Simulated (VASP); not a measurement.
# CeHf3O8: single point with PBE

Crystal: CeHf3O8.

```
Ce Hf O
1.0
     3.66184    0.00000    0.00000
     0.00000    3.66184    0.00000
     0.00000    0.00000   10.42189
Ce Hf O
1 3 8
Direct
  0.50000 0.50000 0.00000
  0.00000 0.00000 0.74328
  0.00000 0.00000 0.25672
  0.50000 0.50000 0.50000
  0.50000 0.00000 0.86368
  0.00000 0.50000 0.13632
  0.50000 0.00000 0.37847
  0.00000 0.50000 0.62153
  0.50000 0.00000 0.13632
  0.00000 0.50000 0.37847
  0.50000 0.00000 0.62153
  0.00000 0.50000 0.86368
```

* Program: VASP 6.6.1
* Task: single point
* Functional: PBE
* Potentials or basis: VASP PAW PBE potentials, release 64 (Ce, Hf_pv, O)
* Cutoff: 520 eV
* k mesh: 8 × 8 × 4
* Occupations: gaussian, width 0.02 eV
* Spin: no spin polarisation

```json
{
  "Pressure": "-2.5 GPa",
  "Largest force": "0.137 eV/Å",
  "Band gap on the k mesh": "1.77 eV (least direct gap 1.85 eV)"
}
```

Forces on the atoms (eV/Å):
```
Ce   0.000  0.000  0.000
Hf   0.000  0.000 -0.005
Hf   0.000  0.000  0.005
Hf   0.000  0.000  0.000
O    0.000  0.000 -0.137
O    0.000  0.000  0.137
O    0.000  0.000  0.004
O    0.000  0.000 -0.004
O    0.000  0.000  0.137
O    0.000  0.000  0.004
O    0.000  0.000 -0.004
O    0.000  0.000 -0.137
```

Stress tensor (GPa, compression positive):
```
-2.58  0.00  0.00
 0.00 -2.58  0.00
 0.00  0.00 -2.38
```

Levels at points of the mesh, in eV from the valence-band top:
| k point | band 43 | band 44 | band 45 | band 46 | band 47 | band 48 |
| --- | --- | --- | --- | --- | --- | --- |
| (0.00, 0.00, 0.00) | -0.53 | -0.53 | -0.21 | 1.86 | 2.00 | 2.00 |
| (0.50, 0.00, 0.00) | -1.19 | -0.60 | -0.29 | 1.77 | 1.92 | 2.03 |
| (0.50, 0.50, 0.00) | -0.17 | -0.02 | 0.00 | 1.85 | 1.86 | 1.86 |
| (0.00, 0.00, 0.50) | -0.67 | -0.52 | -0.52 | 1.86 | 2.00 | 2.00 |
| (0.50, 0.00, 0.50) | -0.81 | -0.61 | -0.56 | 1.77 | 1.92 | 2.05 |
| (0.50, 0.50, 0.50) | -0.12 | -0.05 | -0.01 | 1.85 | 1.86 | 1.86 |

It took 12 min on 1 thread of Intel(R) Xeon(R) 6975P-C (Granite Rapids), with other jobs on the host, peak memory 0.44 GiB.

Caveat: spin-orbit coupling is left out, which moves the levels of the heavy elements. A k mesh can miss the band edges.
